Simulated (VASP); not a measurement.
Here is a VASP 6.6.1 calculation.

File INCAR:

```
SYSTEM = InSb
PREC = Accurate
ENCUT = 520
EDIFF = 1E-7
ISMEAR = -1
SIGMA = 0.02
LREAL = .FALSE.
LASPH = .TRUE.
NELM = 80
ALGO = Normal
ISIF = 2
LWAVE = .FALSE.
LCHARG = .FALSE.
GGA = PS
NBANDS = 16
```

KPOINTS

```
regular mesh
0
G
  6 6 6
  0 0 0
```

POSCAR

```
InSb
1.0
    0.0000000000      3.2612670233      3.2612670233
    3.2612670233      0.0000000000      3.2612670233
    3.2612670233      3.2612670233      0.0000000000
In Sb
1 1
Direct
    0.0000000000      0.0000000000      0.0000000000
    0.2500000000      0.2500000000      0.2500000000
```

Potentials or basis: VASP PAW PBE potentials, release 64 (In_d, Sb).

Command:

```sh
$ cat potpaw_PBE.64/In_d/POTCAR potpaw_PBE.64/Sb/POTCAR > POTCAR
$ mpirun -np 1 vasp_std > vasp.out
```

Problem. Estimate the pressure.

Solution. 0.0 GPa.

Problem. Predict the band gap on the k mesh.

Solution. Zero (filled and empty bands touch).

Caveat: semilocal functionals underestimate gaps, and a narrow one can read as zero; the PAW data sets were made with another functional, which shifts forces and pressure a little; spin-orbit coupling is left out, which moves the levels of the heavy elements.

Time and hardware: the PBEsol single point behind this (2 atoms in its input) needed 9.9 s of wall time on one MPI rank of Intel Xeon 6975P-C (Granite Rapids). The host was shared with other jobs.
